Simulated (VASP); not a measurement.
Wanted: the native input for a VASP 6.6.1 run.

| Item | Value |
| --- | --- |
| Task | relaxation of cell and atoms |
| Functional | PBE |
| Potentials or basis | VASP PAW PBE potentials, release 64 (Rb_sv, Si) |
| Cutoff | 500 eV |
| k mesh | 4 × 4 × 10 |
| Occupations | gaussian, width 0.1 eV |
| Spin | no spin polarisation |
| Dipole correction | no |
| Further INCAR settings | ALGO = Normal; EDIFF = 1e-07; IBRION = 2; EDIFFG = -0.01; NSW = 100; ISIF = 3 |

The structure of Rb2Si lies in POSCAR:

```
Rb2Si
1.0
    9.2394595234      0.0000000000      0.0000000000
    0.0000000000      9.2394595234      0.0000000000
    0.0000000000      0.0000000000      3.7632984023
Rb Si
4 2
Direct
    0.2303724299      0.2303724299      0.9434266266
    0.7696275701      0.7696275701      0.9434266266
    0.7303724299      0.2696275701      0.4434266266
    0.2696275701      0.7303724299      0.4434266266
    0.0000000000      0.0000000000      0.4434698280
    0.5000000000      0.5000000000      0.9434698280
```

The cell was generated, and may not be a known phase.

These files were run (other wordings do the same):

INCAR

```
PREC = Accurate
ENCUT = 500
EDIFF = 1E-7
ISMEAR = 0
SIGMA = 0.1
LREAL = F
LASPH = T
NELM = 120
ALGO = Normal
ISIF = 3
LWAVE = F
LCHARG = F
GGA = PE
IBRION = 2
NSW = 100
EDIFFG = -0.01
GGA_COMPAT = F
NELMIN = 4
```

KPOINTS

```
Automatic mesh
0
Gamma
  4 4 10
```

Potentials or basis: VASP PAW PBE potentials, release 64 (Rb_sv, Si).

Launch:

```console
$ cat potpaw_PBE.64/Rb_sv/POTCAR potpaw_PBE.64/Si/POTCAR > POTCAR
$ mpirun -np 1 vasp_std > vasp.out
```

Results of the run:

```json
{
  "Relaxed volume": "54.29 Å³/atom",
  "Relaxed cell": "a = 9.164 Å, b = 9.164 Å, c = 3.879 Å, α = 90.00°, β = 90.00°, γ = 90.00°",
  "Space group after relaxing (to 0.1 Å)": "P4_2/mnm (No. 136)",
  "Energy gained by relaxing": "1.3 meV/atom",
  "Ionic steps": "9",
  "Pressure after relaxing": "0.0 GPa",
  "Largest force after relaxing": "0.007 eV/Å",
  "Band gap on the k mesh": "zero (bands 22 and 23 overlap by 0.20 eV)"
}
```

It took 38 min on 1 thread of Oxide Virtual Turin-like Processor, with other jobs on the host, peak memory 0.5 GiB.
